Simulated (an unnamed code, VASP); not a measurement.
## Two plane-wave programs on MoS2

```xyz
6
Lattice="3.2438 0.0000 0.0000 -1.6219 2.8092 0.0000 0.0000 0.0000 11.0072" Properties=species:S:1:pos:R:3 pbc="T T T"
Mo    1.6219    0.9364    2.7534
Mo    0.0000    1.8728    8.2538
S     0.0000    1.8728    4.1783
S     1.6219    0.9364    9.6788
S     0.0000    1.8728    1.3284
S     1.6219    0.9364    6.8289
```

Alike in both runs: task single point; functional PBE; dispersion D3(BJ); k mesh 12 × 12 × 4; occupations gaussian, width 0.05 eV; no spin polarisation.

|  | VASP | unnamed code |
| --- | --- | --- |
| version | VASP 6.6.1 | unnamed code |
| potentials or method | VASP PAW PBE potentials, release 64 (Mo_sv, S) | scalar-relativistic, plane waves, PAW |
| plane-wave cutoff (eV) | 520 | 420 |
| valence electrons in the cell | 52 | 52 |

The unnamed code gave:

```
gap on the k mesh at the Fermi level (eV)                     : none
pressure (GPa)                                                : 7.9
traceless stress, the component that is largest in VASP (GPa) : 15.78
rms of the force components (eV/Å)                            : 0.961
```

Question: Which values does VASP return?

Answer: gap on the k mesh at the Fermi level (eV): none; pressure (GPa): 7.7; traceless stress, the component that is largest in VASP (GPa): 15.83; rms of the force components (eV/Å): 0.954.

Atom by atom the forces differ by 0.007 eV/Å (rms over components). A gap of «none» marks a metal or a gap that the smearing closes.

How long it took:

- unnamed code: 3.7 s of wall time on 4 threads of an Arm Neoverse V1, started by `dft run input.yaml --threads 4 --pin off --max-ram 8192MiB --backend cpu --events-out ev --progress --plain --runs-dir out`.

Each time is that of a single run on a host shared with other jobs, which can slow it. A run may also have computed things that aren't shown. The unnamed code was a development build.
